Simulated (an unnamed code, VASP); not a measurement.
Given: the input of a run of VASP 6.6.1 on I.

The input INCAR:

```
SYSTEM = I
ALGO = Normal ; EDIFF = 1E-7
ENCUT = 520 ; GGA = PE
ISIF = 2 ; ISMEAR = -1
LASPH = .TRUE. ; LCHARG = .TRUE.
LELF = .TRUE. ; LREAL = .FALSE.
LVHAR = .TRUE. ; LWAVE = .FALSE.
NBANDS = 22 ; NELM = 60
PREC = Accurate ; SIGMA = 0.05
```

KPOINTS

```
k-points
0
G
  7 7 3
  0 0 0
```

POSCAR

```
I
1.0
    3.6350350000     -2.3950200000      0.0000000000
    3.6350350000      2.3950200000      0.0000000000
    0.0000000000      0.0000000000      9.7934400000
I
4
Direct
    0.6493000000      0.3507000000      0.3844000000
    0.1493000000      0.8507000000      0.1156000000
    0.3507000000      0.6493000000      0.6156000000
    0.8507000000      0.1493000000      0.8844000000
```

Potentials or basis: VASP PAW PBE potentials, release 64 (I).

Run with:

```bash
$ cat potpaw_PBE.64/I/POTCAR > POTCAR
$ mpirun -np 1 vasp_std > vasp.out
```

**Question.** Translate it to the unnamed code. Potentials there: all-electron LAPW, scalar-relativistic.

**Answer.** As run (the cutoff follows the program's own potentials):

File input.yaml:

```yaml
crystal:
  lattice:
    - [3.635035, -2.39502, 0.0]
    - [3.635035, 2.39502, 0.0]
    - [0.0, 0.0, 9.79344]
  atoms:
    - { symbol: I, position: [0.6493, 0.3507, 0.3844] }
    - { symbol: I, position: [0.1493, 0.8507, 0.1156] }
    - { symbol: I, position: [0.3507, 0.6493, 0.6156] }
    - { symbol: I, position: [0.8507, 0.1493, 0.8844] }
kpoints:
  mp_grid: { grid: [7, 7, 3] }
scf:
  occupations: { method: fermi_dirac, width: 0.05 }
hamiltonian:
  xc: pbe
  pseudopotentials: { kind: all_electron, lapw: { basis_error: 0.001 } }
output:
  forces: true
  stress: true
  eigenvalues: true
  populations: true
```

Potentials or basis: all-electron LAPW, scalar-relativistic.

The run is started by

```sh
$ dft run input.yaml --threads 2 --pin off --max-ram 6144MiB --backend cpu --events-out ev --progress --plain --runs-dir out
```

Both were run:

|  | VASP | unnamed code | unnamed code less VASP |
| --- | --- | --- | --- |
| gap on the k mesh at the Fermi level (eV) | 1.33 | 1.34 | +0.009 |
| least direct gap on the mesh (eV) | 1.41 | 1.43 | +0.011 |
| pressure (GPa) | 1.7 | 1.8 | +0.04 |
| traceless stress, the component that is largest in VASP (GPa) | 0.94 | 0.96 | +0.028 |
| rms of the force components (eV/Å) | 0.487 | 0.493 | +0.0061 |

Atom by atom the forces differ by 0.006 eV/Å (rms over components). The unnamed code ran all-electron here, and VASP with PAW potentials.

Neither program's run includes spin-orbit coupling.

Run times:

|  | VASP | unnamed code |
| --- | --- | --- |
| wall time | not given | 29 s |
| run on | 1 core | 2 threads |
| processor | Intel Xeon Platinum 8259CL (Skylake/Cascade Lake) | Arm Neoverse V2 |
| launch command | `mpirun -np 1 vasp_std > vasp.out` | `dft run input.yaml --threads 2 --pin off --max-ram 6144MiB --backend cpu --events-out ev --progress --plain --runs-dir out` |

Each time is that of a single run on a shared host, so it is rough. A time includes anything else that the run computed. The unnamed code was a development build.
